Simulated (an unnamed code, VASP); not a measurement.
## Two plane-wave programs on GaN

INCAR

```
SYSTEM = GaN
PREC = Accurate
ENCUT = 520
EDIFF = 1E-6
ISMEAR = 0
SIGMA = 0.05
LREAL = .FALSE.
LASPH = .TRUE.
NELM = 60
ALGO = Normal
ISIF = 2
LWAVE = .FALSE.
LCHARG = .TRUE.
GGA = PE
LELF = .TRUE.
LVHAR = .TRUE.
NBANDS = 66
```

KPOINTS

```
regular mesh
0
G
  10 10 2
  0 0 0
```

The input POSCAR:

```
GaN
1.0
    2.2535006075     -2.2535006075      0.0000000000
    2.2535006075      0.0000000000     -2.2535006075
   10.1407527338      8.4506272781      8.4506272781
Ga N
6 6
Direct
    0.6510500000      0.6510500000      0.0624666667
   -0.2239500000     -0.2239500000      0.8958000000
    0.2760500000      0.2760500000      0.2291333333
    0.5260500000      0.5260500000      0.5624666667
   -0.0989500000     -0.0989500000      0.3958000000
    0.1510500000      0.1510500000      0.7291333333
    0.5573000000      0.5573000000      0.4374666667
    0.9323000000      0.9323000000      0.2708000000
    0.1823000000      0.1823000000      0.6041333333
    0.4323000000      0.4323000000      0.9374666667
   -0.1927000000     -0.1927000000      0.7708000000
    0.3073000000      0.3073000000      0.1041333333
```

Input for the unnamed code:

```yaml
crystal:
  lattice:
    - [2.2535006075, -2.2535006075, 0.0]
    - [2.2535006075, 0.0, -2.2535006075]
    - [10.1407527338, 8.4506272781, 8.4506272781]
  atoms:
    - { symbol: Ga, position: [0.65105, 0.65105, 0.0624666667] }
    - { symbol: Ga, position: [-0.22395, -0.22395, 0.8958] }
    - { symbol: Ga, position: [0.27605, 0.27605, 0.2291333333] }
    - { symbol: Ga, position: [0.52605, 0.52605, 0.5624666667] }
    - { symbol: Ga, position: [-0.09895, -0.09895, 0.3958] }
    - { symbol: Ga, position: [0.15105, 0.15105, 0.7291333333] }
    - { symbol: "N", position: [0.5573, 0.5573, 0.4374666667] }
    - { symbol: "N", position: [0.9323, 0.9323, 0.2708] }
    - { symbol: "N", position: [0.1823, 0.1823, 0.6041333333] }
    - { symbol: "N", position: [0.4323, 0.4323, 0.9374666667] }
    - { symbol: "N", position: [-0.1927, -0.1927, 0.7708] }
    - { symbol: "N", position: [0.3073, 0.3073, 0.1041333333] }
basis:
  ecutwfc: 420
kpoints:
  mp_grid: { grid: [10, 10, 2] }
hamiltonian:
  xc: pbe
scf:
  occupations: { method: gaussian, width: 0.05 }
output:
  forces: true
  stress: true
  eigenvalues: true
```

Alike in both runs: task single point; functional PBE; k mesh 10 × 10 × 2; occupations gaussian, width 0.05 eV; no spin polarisation.

|  | VASP | unnamed code |
| --- | --- | --- |
| version | VASP 6.6.1 | unnamed code |
| potentials or method | VASP PAW PBE potentials, release 64 (Ga_d, N), cutoff 520 eV | scalar-relativistic, plane waves, PAW |
| valence electrons in the cell | 108 | 108 |

VASP gave:

- gap on the k mesh at the Fermi level (eV): 0.96
- least direct gap on the mesh (eV): 0.96
- pressure (GPa): 5.0
- traceless stress, the component that is largest in VASP (GPa): -4.54
- rms of the force components (eV/Å): 0.316

Task: What did the unnamed code give for the same quantities?

Result: gap on the k mesh at the Fermi level (eV): 0.95; least direct gap on the mesh (eV): 0.95; pressure (GPa): 4.9; traceless stress, the component that is largest in VASP (GPa): -4.54; rms of the force components (eV/Å): 0.317.

Atom by atom the forces differ by 0.003 eV/Å (rms over components). The functional is the same, so the differences come from potentials, cutoffs and numerics.

Run times:

|  | unnamed code | VASP |
| --- | --- | --- |
| wall time | 9.1 s | not given |
| run on | 2 threads | 1 core |
| processor | AMD EPYC 9R45 (Zen 5) | Intel Xeon 6975P-C |
| launch command | `dft run input.yaml --threads 2 --pin off --max-ram 5120MiB --backend cpu --events-out ev --progress --plain --runs-dir out` | `mpirun -np 1 vasp_std > vasp.out` |

Each time is that of a single run on a host shared with other jobs, which can slow it. A run may also have computed things that aren't shown. The unnamed code was a development build. These times show the scale of the cost.
